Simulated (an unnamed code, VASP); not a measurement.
## Ge2Se in VASP and in the unnamed code

```
Ge Se
1.0
     1.83681    1.06048    5.47936
    -1.83681    1.06048    5.47936
     0.00000   -2.12096    5.47936
Ge Se
2 1
Cartesian
  0.0000 0.0000 3.6579
  0.0000 0.0000 7.3390
  0.0000 0.0000 16.4004
```

Alike in both runs: functional PBE; k mesh 12 × 12 × 12; occupations gaussian, width 0.1 eV; no spin polarisation.

The unnamed code relaxed the structure, and its values are those at the end. VASP's run is a single point on that final structure, the one shown.

|  | VASP | unnamed code |
| --- | --- | --- |
| version | VASP 6.6.1 | unnamed code |
| potentials or method | VASP PAW PBE potentials, release 64 (Ge_d, Se) | scalar-relativistic, plane waves, PAW |
| plane-wave cutoff (eV) | 520 | 420 |
| valence electrons in the cell | 34 | 44 |

The unnamed code gave:

| Item | Value |
| --- | --- |
| gap on the k mesh at the Fermi level (eV) | none |
| pressure (GPa) | 0.0 |

Question: What did VASP give for the same quantities?

Answer: gap on the k mesh at the Fermi level (eV): none; pressure (GPa): 0.1.

A gap of «none» marks a metal or a gap that the smearing closes. The functional is the same, so the differences come from potentials, cutoffs and numerics. VASP's potentials hold 34 valence electrons a cell and the unnamed code's 44, so a difference there can come from the potentials and not from the codes.

Run times:

- unnamed code: 70 s of wall time on 1 thread of an Intel Xeon 6975P-C (Granite Rapids), started by `dft run input.yaml --threads 1 --pin off --max-ram 2560MiB --backend cpu --events-out ev --progress --plain --runs-dir out`.

Each run was timed once on a host shared with other jobs, which can slow it. The unnamed code's time covers its whole relaxation, of 5 steps. The unnamed code was a development build.
